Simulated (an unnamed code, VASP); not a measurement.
# Li2Se in VASP and in the unnamed code

```
CELL_PARAMETERS angstrom
0.00000 2.93169 2.93169
2.93169 0.00000 2.93169
2.93169 2.93169 0.00000
ATOMIC_POSITIONS crystal
Li 0.25000 0.25000 0.25000
Li 0.75000 0.75000 0.75000
Se 0.00000 0.00000 0.00000
```

Alike in both runs: task relaxation of the atoms; functional r2SCAN; k mesh 8 × 8 × 8; occupations fermi-dirac, width 0.02 eV; no spin polarisation.

|  | VASP | unnamed code |
| --- | --- | --- |
| version | VASP 6.6.1 | unnamed code |
| potentials or method | VASP PAW PBE potentials, release 64 (Li_sv, Se) | PAW plane waves |
| plane-wave cutoff (eV) | 720 | 500 |
| valence electrons in the cell | 12 | 22 |

```csv
,VASP,unnamed code,unnamed code less VASP
"gap on the k mesh at the Fermi level, each at its own relaxed structure (eV)",3.41,3.43,+0.020
```

VASP's potentials were made for PBE, not for r2SCAN. VASP's potentials hold 12 valence electrons a cell and the unnamed code's 22, so a difference there can come from the potentials and not from the codes. The unnamed code's warnings: stress scf threshold loose.

Noted on VASP's run: the relaxation stopped at its first step, so nothing moved.

Cost of the runs:

|  | VASP | unnamed code |
| --- | --- | --- |
| wall time | not given | 3.6 s |
| run on | 1 core | 2 threads |
| processor | Intel Xeon 6975P-C (Granite Rapids) | AMD EPYC 9R14 (Zen 4) |
| launch command | `mpirun -np 1 vasp_std > vasp.out` | `dft run input.yaml --threads 2 --pin off --max-ram 5632MiB --backend cpu --events-out ev --progress --plain --runs-dir out` |

Each run was timed once on a host shared with other jobs, which can slow it. The unnamed code's time covers its whole relaxation. The unnamed code was a development build. These times show the scale of the cost.
